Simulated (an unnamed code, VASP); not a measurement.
**One calculation of LaNb2F3, two programs**

```xyz
6
Lattice="3.9862 0.0000 0.0000 -1.9931 3.4521 0.0000 0.0000 0.0000 8.6833" Properties=species:S:1:pos:R:3 pbc="T T T"
La    0.0000    0.0000    0.0000
Nb    0.0000    2.3014    5.1036
Nb    1.9931    1.1507    3.5797
F     0.0000    2.3014    0.5868
F     1.9931    1.1507    8.0965
F     0.0000    0.0000    4.3416
```

Change from the starting cell: species swapped into the Y3GeS2 type (P-3m1, No. 164).

Alike in both runs: functional PBE; k mesh 12 × 12 × 6; occupations gaussian, width 0.1 eV; no spin polarisation.

The unnamed code relaxed the structure, and its values are those at the end. VASP's run is a single point on that final structure, the one shown.

|  | VASP | unnamed code |
| --- | --- | --- |
| version | VASP 6.6.1 | unnamed code |
| potentials or method | VASP PAW PBE potentials, release 64 (La, Nb_sv, F) | scalar-relativistic, plane waves, PAW |
| plane-wave cutoff (eV) | 520 | 420 |
| valence electrons in the cell | 58 | 58 |

|  | VASP | unnamed code | unnamed code less VASP |
| --- | --- | --- | --- |
| gap on the k mesh at the Fermi level (eV) | none | none | - |
| pressure (GPa) | -0.3 | 0.0 | +0.27 |
| rms of the force components (eV/Å) | 0.004 | 0.000 | -0.0040 |

A gap of «none» marks a metal or a gap that the smearing closes. The functional is the same, so the differences come from potentials, cutoffs and numerics.

Neither program's run includes spin-orbit coupling.

Run times:

- unnamed code: 169 s of wall time on 1 thread of an Intel Xeon 6975P-C (Granite Rapids), started by `dft run input.yaml --threads 1 --pin off --max-ram 2560MiB --backend cpu --events-out ev --progress --plain --runs-dir out`.

Each run was timed once on a host shared with other jobs, which can slow it. The unnamed code's time covers its whole relaxation, of 7 steps. The unnamed code was a development build. These times show the scale of the cost.
